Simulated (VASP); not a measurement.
Crystal: Mn3Al.

```
CELL_PARAMETERS angstrom
0.00000 2.85803 2.85803
2.85803 0.00000 2.85803
2.85803 2.85803 0.00000
ATOMIC_POSITIONS crystal
Mn 0.75000 0.75000 0.75000
Mn 0.25000 0.25000 0.25000
Mn 0.00000 0.00000 0.00000
Al 0.50000 0.50000 0.50000
```

Base run:

- Program: VASP 6.6.1
- Functional: LDA
- Potentials or basis: VASP PAW LDA potentials, release 64 (Mn_pv, Al)
- Cutoff: 500 eV
- k mesh: 6 × 6 × 6
- Occupations: fermi-dirac, width 0.1 eV
- Spin: collinear spin, ferromagnetic start
- Starting moments: [2.29, 2.29, 1.57, -0.03] μB
- Fixed moment: 5.8 μB

Its results: pressure -2.0 GPa; site moments Mn +2.10, +1.48 (each value once); Al -0.03 μB.

Q: The run is repeated on the same cell with these changes: fixed moment from 5.8 μB to 8.6 μB; moments at the start from [2.29, 2.29, 1.57, -0.03] to [2.98, 2.98, 2.94, -0.03]. What comes out?

A: Pressure 14.9 GPa; site moments Mn +2.77, +2.73 (each value once); Al -0.04 μB.

Caveats: the total moment is fixed, so each spin has its own Fermi level and the state may be an excited one; the cell stands under pressure (at least some runs).

Timing: of two timed runs behind this (LDA single point; inputs of 4 atoms), the shorter needed 61 s of wall time and the longer 72 s, on one MPI rank of AMD EPYC 7R43 (Zen 3). Launch command: `mpirun -np 1 vasp_std > vasp.out`. The hosts were shared, so the times are rough.
